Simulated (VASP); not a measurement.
A run of VASP 6.6.1 is set up as follows.

Contents of INCAR:

```
SYSTEM = Cr
PREC     = Accurate       ! precision mode
ENCUT    = 520            ! plane-wave cutoff, eV
EDIFF    = 1E-6           ! SCF threshold, eV
ISMEAR   = -1             ! smearing method
SIGMA    = 0.1            ! smearing width, eV
LREAL    = .False.        ! projectors in reciprocal space
LASPH    = .True.         ! aspherical terms in the spheres
NELM     = 80             ! most SCF steps
ALGO     = Normal         ! electronic algorithm
ISIF     = 2              ! what is computed and relaxed
LWAVE    = .False.        ! write WAVECAR
LCHARG   = .False.        ! write CHGCAR
GGA      = CA             ! functional
NBANDS   = 19             ! bands
```

Contents of KPOINTS:

```
regular mesh
0
Gamma
  17 17 8
  0 0 0
```

POSCAR

```
Cr
1.0
    2.4030851793      0.0000000000      0.0000000000
   -1.2015425897      2.0811328127      0.0000000000
    0.0000000000      0.0000000000      4.2866676921
Cr
2
Direct
    0.3333333333      0.6666666667      0.2500000000
    0.6666666667      0.3333333333      0.7500000000
```

Potentials or basis: VASP PAW LDA potentials, release 64 (Cr_pv).

Command:

```sh
$ cat potpaw_LDA.64/Cr_pv/POTCAR > POTCAR
$ mpirun -np 1 vasp_std > vasp.out
```

Problem. Predict the pressure.

Solution. 12.4 GPa.

Problem. Estimate the band gap on the k mesh.

Solution. Zero (band 12 reaches 12.76 eV, above the bottom of band 13 at 11.28 eV).

Stress tensor (GPa, compression positive):
```
12.81  0.00  0.00
 0.00 12.81  0.00
 0.00  0.00 11.57
```

Caveat: the run has no spin polarisation. Spin polarisation is off, so any magnetic state and its effect on volume and gap are missing.

Cost: the LDA single point behind this (2 atoms in its input) took 32 s (wall time) on one MPI rank of Intel Xeon Platinum 8488C (Sapphire Rapids). The host was shared with other jobs, which can slow a run.
